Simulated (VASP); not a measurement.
PbSe, 2 atoms in the cell. Symmetry: I4mm, No. 107, tetragonal system. Conventional cell: a = 4.331 Å, b = 4.331 Å, c = 6.124 Å, α = 90.00°, β = 90.00°, γ = 90.00°. Within 3.7 Å of Pb (site symmetry 4mm) lie 6 Se at 2.80 to 3.32 Å. Within 3.7 Å of Se (site symmetry 4mm) lie 6 Pb at 2.80 to 3.32 Å.  This cell differs from its parent crystal: all Pb atoms moved +0.263 Å, as atom 1 towards its neighbour atom 2 (Se) at 3.062 Å.

```yaml
Program: VASP 6.6.1
Task: single point
Functional: PBE
Dispersion: D3(BJ)
Potentials_or_basis: VASP PAW PBE potentials, release 64 (Pb_d, Se)
Cutoff: 520 eV
k_mesh: 10 × 10 × 10
Occupations: gaussian, width 0.03 eV
Spin: no spin polarisation
Dipole_correction: no
Further_INCAR_settings: ALGO = Normal; EDIFF = 1e-06; NBANDS = 17
```

Potentials or basis: VASP PAW PBE potentials, release 64 (Pb_d, Se).

Command:

```console
$ cat potpaw_PBE.64/Pb_d/POTCAR potpaw_PBE.64/Se/POTCAR > POTCAR
$ mpirun -np 1 vasp_std > vasp.out
```

Hardware: 1 thread of Intel(R) Xeon(R) 6975P-C (Granite Rapids), on a shared host.

How long does it take, and how much memory?

Wall time 27 s on 1 thread of Intel(R) Xeon(R) 6975P-C (Granite Rapids), with other jobs on the host, peak memory 0.25 GiB. Counts: scf iterations 12, k points 102.
